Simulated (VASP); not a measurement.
Here is a VASP 6.6.1 calculation.

Contents of INCAR:

```
PREC     = Accurate       # precision mode
ENCUT    = 600            # plane-wave cutoff, eV
EDIFF    = 1E-6           # SCF threshold, eV
ISMEAR   = 0              # smearing method
SIGMA    = 0.05           # smearing width, eV
LREAL    = False          # projectors in reciprocal space
LASPH    = True           # aspherical terms in the spheres
NELM     = 120            # most SCF steps
ALGO     = Normal         # electronic algorithm
ISIF     = 2              # what is computed and relaxed
LWAVE    = False          # write WAVECAR
LCHARG   = True           # write CHGCAR
GGA      = CA             # functional
LELF     = True           # ELF
LVHAR    = True         
NBANDS   = 21             # bands
GGA_COMPAT= False
```

Contents of KPOINTS:

```
regular mesh
0
Gamma
  9 9 6
```

The input POSCAR:

```
CdH2O2
1.0
    3.5155259648      0.0000000000      0.0000000000
   -1.7577629824      3.0445347931      0.0000000000
    0.0000000000      0.0000000000      4.6429792900
Cd H O
1 2 2
Direct
    0.0000000000      0.0000000000      0.0000000000
    0.6666666667      0.3333333333      0.5994209835
    0.3333333333      0.6666666667      0.4974995435
    0.6666666667      0.3333333333      0.7593720000
    0.3333333333      0.6666666667      0.2406280000
```

Potentials or basis: VASP PAW LDA potentials, release 64 (Cd, H, O).

Launch:

```console
$ cat potpaw_LDA.64/Cd/POTCAR potpaw_LDA.64/H/POTCAR potpaw_LDA.64/O/POTCAR > POTCAR
$ mpirun -np 1 vasp_std > vasp.out
```

Predict the band gap on the k mesh.

1.35 eV (least direct gap 1.56 eV).

What does it give for the largest force?

29.459 eV/Å.

Stress tensor (GPa, compression positive):
```
-5.30  0.00  0.00
 0.00 -5.30  0.00
 0.00  0.00 47.54
```

Caveat: the cell differs from its parent crystal (all H atoms moved +0.225 Å, as atom 2 towards its neighbour atom 4 (O) at 0.968 Å); the stress differs along the axes, from -5 to 48 GPa; forces of over 1 eV/Å act on the atoms, so gaps and moduli don't describe the material at rest. A k mesh can miss the band edges.

The LDA single point behind this (5 atoms in its input) took 76 s of wall time on one MPI rank of Intel Xeon (Emerald Rapids). The host was shared with other jobs, which can slow a run.
